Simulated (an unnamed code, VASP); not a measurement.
**Ga2Ge3O in VASP and in the unnamed code**

File INCAR:

```
ALGO = Normal ; EDIFF = 1E-7
EDIFFG = -0.04 ; ENCUT = 1340
GGA = PE ; GGA_COMPAT = False
IBRION = 2 ; ISIF = 3
ISMEAR = 0 ; LASPH = True
LCHARG = False ; LREAL = False
LWAVE = False ; NELM = 120
NELMIN = 4 ; NSW = 90
PREC = Accurate ; SIGMA = 0.1
```

File KPOINTS:

```
k-points
0
Gamma
  4 4 2
```

Contents of POSCAR:

```
Ga2Ge3O
1.0
    3.7569313800      0.0000000000      0.0000000000
    0.0000000000      3.7569313800      0.0000000000
    0.0000000000      0.0000000000      8.4298512100
Ga Ge O
2 3 1
Direct
    0.5000000000      0.0000000000      0.0000000000
    0.0000000000      0.5000000000      0.0000000000
    0.5000000000      0.0000000000      0.5000000000
    0.0000000000      0.5000000000      0.5000000000
    0.0000000000      0.0000000000      0.5000000000
    0.0000000000      0.0000000000      0.0000000000
```

Input for the unnamed code:

```yaml
crystal:
  lattice:
    - [3.75693138, 0.0, 0.0]
    - [0.0, 3.75693138, 0.0]
    - [0.0, 0.0, 8.42985121]
  atoms:
    - { symbol: Ga, position: [0.5, 0.0, 0.0] }
    - { symbol: Ga, position: [0.0, 0.5, 0.0] }
    - { symbol: Ge, position: [0.5, 0.0, 0.5] }
    - { symbol: Ge, position: [0.0, 0.5, 0.5] }
    - { symbol: Ge, position: [0.0, 0.0, 0.5] }
    - { symbol: O, position: [0.0, 0.0, 0.0] }
basis:
  ecutwfc: 420
kpoints:
  mp_grid: { grid: [4, 4, 2] }
hamiltonian:
  xc: pbe
scf:
  occupations: { method: gaussian, width: 0.1 }
  lower_state_search: "off"
output:
  forces: true
  stress: true
  eigenvalues: true
relax:
  adjacent_minimum: "off"
  f_tol: 0.04
  max_steps: 70
  cell: { stress_tol: 0.4 }
```

Alike in both runs: task relaxation of cell and atoms; functional PBE; k mesh 4 × 4 × 2; occupations gaussian, width 0.1 eV; no spin polarisation.

|  | VASP | unnamed code |
| --- | --- | --- |
| version | VASP 6.6.1 | unnamed code |
| potentials or method | VASP PAW PBE potentials, release 64 (Ga_d, Ge_d, O_h) | scalar-relativistic, plane waves, PAW |
| plane-wave cutoff (eV) | 1340 | 420 |
| valence electrons in the cell | 74 | 74 |

VASP gave:

| Property | Result |
| --- | --- |
| gap on the k mesh at the Fermi level, each at its own relaxed structure (eV) | none |
| relaxed volume (Å³/atom) | 20.90 |
| relaxed length of the cell vector where the two differ most in proportion (Å) | 5.015 |

Q: Estimate the unnamed code's values.

A: gap on the k mesh at the Fermi level, each at its own relaxed structure (eV): none; relaxed volume (Å³/atom): 20.94; relaxed length of the cell vector where the two differ most in proportion (Å): 5.023.

A gap of «none» marks a metal or a gap that the smearing closes.

The k mesh is coarse, so the values compare programs but aren't converged.

How long it took:

|  | VASP | unnamed code |
| --- | --- | --- |
| wall time | not given | 181 s |
| run on | 1 core | 1 thread |
| processor | Intel Xeon 6975P-C (Granite Rapids) | Intel Xeon at 2.7 GHz |
| launch command | `mpirun -np 1 vasp_std > vasp.out` | `dft run input.yaml --threads 1 --pin off --max-ram 2560MiB --backend cpu --events-out ev --progress --plain --runs-dir out` |

Each run was timed once on a shared host, so it is rough. The unnamed code's time covers its whole relaxation, of 22 steps. The unnamed code was a development build. These times show the scale of the cost.
